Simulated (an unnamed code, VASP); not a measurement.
C in VASP and in the unnamed code

```
C
1.0
     1.25342    0.72366   10.31658
    -1.25342    0.72366   10.31658
     0.00000   -1.44733   10.31658
C
10
Direct
  0.02482 0.02482 0.02482
  0.97518 0.97518 0.97518
  0.10869 0.10869 0.10869
  0.89131 0.89131 0.89131
  0.15837 0.15837 0.15837
  0.84163 0.84163 0.84163
  0.37486 0.37486 0.37486
  0.62514 0.62514 0.62514
  0.42532 0.42532 0.42532
  0.57468 0.57468 0.57468
```

Alike in both runs: functional PBEsol; k mesh 12 × 12 × 12; occupations gaussian, width 0.02 eV; no spin polarisation.

The unnamed code relaxed the structure, and its values are those at the end. VASP's run is a single point on that final structure, the one shown.

|  | VASP | unnamed code |
| --- | --- | --- |
| version | VASP 6.6.1 | unnamed code |
| potentials or method | VASP PAW PBE potentials, release 64 (C) | scalar-relativistic, plane waves, PAW |
| plane-wave cutoff (eV) | 520 | 420 |
| valence electrons in the cell | 40 | 40 |

```csv
,VASP,unnamed code,unnamed code less VASP
gap on the k mesh at the Fermi level (eV),4.38,4.38,+0.006
least direct gap on the mesh (eV),5.32,5.32,+0.003
pressure (GPa),1.1,0.0,-1.09
```

VASP's potentials were made for PBE, not for PBEsol.

Run times:

|  | VASP | unnamed code |
| --- | --- | --- |
| wall time | not given | 156 s |
| run on | 1 core | 2 threads |
| processor | Intel Xeon 6975P-C (Granite Rapids) | Intel Xeon at 2.7 GHz |
| launch command | `mpirun -np 1 vasp_std > vasp.out` | `dft run input.yaml --threads 2 --pin off --max-ram 5120MiB --backend cpu --events-out ev --progress --plain --runs-dir out` |

Each time is that of a single run on a shared host, so it is rough. The unnamed code's time covers its whole relaxation, of 8 steps. The unnamed code was a development build. These times show the scale of the cost.
